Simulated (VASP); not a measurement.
A run of VASP 6.6.1 is set up as follows.

The input INCAR:

```
  PREC = Accurate
  ENCUT = 500
  EDIFF = 1E-7
  ISMEAR = -1
  SIGMA = 0.05
  LREAL = F
  LASPH = T
  NELM = 120
  ALGO = Normal
  ISIF = 8
  LWAVE = F
  LCHARG = F
  GGA = CA
  IBRION = 2
  NSW = 80
  EDIFFG = -0.01
  GGA_COMPAT = F
  NELMIN = 4
```

KPOINTS

```
Automatic mesh
0
Gamma
  11 11 11
```

The input POSCAR:

```
Pt
1.0
    0.0000000000      1.9609000000      1.9609000000
    1.9609000000      0.0000000000      1.9609000000
    1.9609000000      1.9609000000      0.0000000000
Pt
1
Direct
    0.0000000000      0.0000000000      0.0000000000
```

Potentials or basis: VASP PAW LDA potentials, release 64 (Pt).

The run is started by

```console
$ cat potpaw_LDA.64/Pt/POTCAR > POTCAR
$ mpirun -np 1 vasp_std > vasp.out
```

Task: Estimate the relaxed volume.

Result: 14.78 Å³/atom.

Task: Estimate the space group after relaxing (to 0.1 Å).

Result: Fm-3m (No. 225).

The path:
```csv
step,energy change (eV),largest force (eV/Å),pressure (GPa),volume (Å³)
1,0.0000,0.0000,-5.79,15.08
2,0.0493,0.0000,21.73,13.92
3,-0.0055,0.0000,-0.15,14.79
4,-0.0055,0.0000,-0.02,14.78
```

 Zero-point motion and thermal expansion aren't in these numbers.

The LDA cell relaxation behind this took 21 s of wall time on one MPI rank of Intel Xeon 8481C. The host was shared with other jobs.
